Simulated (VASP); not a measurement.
Set up this calculation in VASP 6.6.1, as the native input.

- Task: single point
- Functional: PBEsol
- Potentials or basis: VASP PAW PBE potentials, release 64 (Cd, Zn)
- Cutoff: 400 eV
- k mesh: 8 × 8 × 8
- Occupations: methfessel-paxton, width 0.0225 eV
- Spin: no spin polarisation
- Dipole correction: no
- k mesh for the DOS: 12 × 12 × 12
- Occupations for the DOS: tetrahedron
- Further INCAR settings: ALGO = Normal; EDIFF = 1e-06

ZnCd:

```
Cd Zn
1.0
     3.35336    0.00000    0.00000
     0.00000    3.35336    0.00000
     0.00000    0.00000    3.35336
Cd Zn
1 1
Direct
  0.50000 0.50000 0.50000
  0.00000 0.00000 0.00000
```

One way to write it, as run:

POSCAR

```
ZnCd
1.0
    3.3533590000      0.0000000000      0.0000000000
    0.0000000000      3.3533590000      0.0000000000
    0.0000000000      0.0000000000      3.3533590000
Cd Zn
1 1
Direct
    0.5000000000      0.5000000000      0.5000000000
    0.0000000000      0.0000000000      0.0000000000
```

INCAR.step1

```
SYSTEM = ZnCd
ALGO     = Normal         ! electronic algorithm
EDIFF    = 1E-6           ! SCF threshold, eV
ENCUT    = 400            ! plane-wave cutoff, eV
GGA      = PS             ! functional
GGA_COMPAT= .FALSE.      
ISIF     = 2              ! what is computed and relaxed
ISMEAR   = 1              ! smearing method
LASPH    = .TRUE.         ! aspherical terms in the spheres
LCHARG   = .TRUE.         ! write CHGCAR
LORBIT   = 11             ! projections on sites
LREAL    = .FALSE.        ! projectors in reciprocal space
LWAVE    = .FALSE.        ! write WAVECAR
NBANDS   = 19             ! bands
NEDOS    = 2001           ! points of the DOS
NELM     = 120            ! most SCF steps
PREC     = Accurate       ! precision mode
SIGMA    = 0.0225         ! smearing width, eV
```

KPOINTS.step1

```
k-points
0
G
  8 8 8
  0 0 0
```

INCAR.step2

```
SYSTEM = ZnCd
ALGO     = Normal         ! electronic algorithm
EDIFF    = 1E-6           ! SCF threshold, eV
ENCUT    = 400            ! plane-wave cutoff, eV
GGA      = PS             ! functional
GGA_COMPAT= .FALSE.      
ICHARG   = 11             ! starting density
ISIF     = 2              ! what is computed and relaxed
ISMEAR   = -5             ! smearing method
LASPH    = .TRUE.         ! aspherical terms in the spheres
LCHARG   = .FALSE.        ! write CHGCAR
LORBIT   = 11             ! projections on sites
LREAL    = .FALSE.        ! projectors in reciprocal space
LWAVE    = .FALSE.        ! write WAVECAR
NEDOS    = 1001           ! points of the DOS
NELM     = 120            ! most SCF steps
PREC     = Accurate       ! precision mode
SIGMA    = 0.0225         ! smearing width, eV
```

KPOINTS.step2

```
k-points
0
G
  12 12 12
  0 0 0
```

Potentials or basis: VASP PAW PBE potentials, release 64 (Cd, Zn).

The run is started by

```sh
$ cat potpaw_PBE.64/Cd/POTCAR potpaw_PBE.64/Zn/POTCAR > POTCAR
$ cp INCAR.step1 INCAR
$ cp KPOINTS.step1 KPOINTS
$ mpirun -np 1 vasp_std > vasp.out
$ cp INCAR.step2 INCAR
$ cp KPOINTS.step2 KPOINTS
$ mpirun -np 1 vasp_std > vasp.out
```

It gave:

* Valence electrons inside the program's atomic spheres: Cd 10.31; Zn 10.69

It took 24 s on 1 thread of Intel Xeon 8481C, on a shared host, peak memory 0.16 GiB.
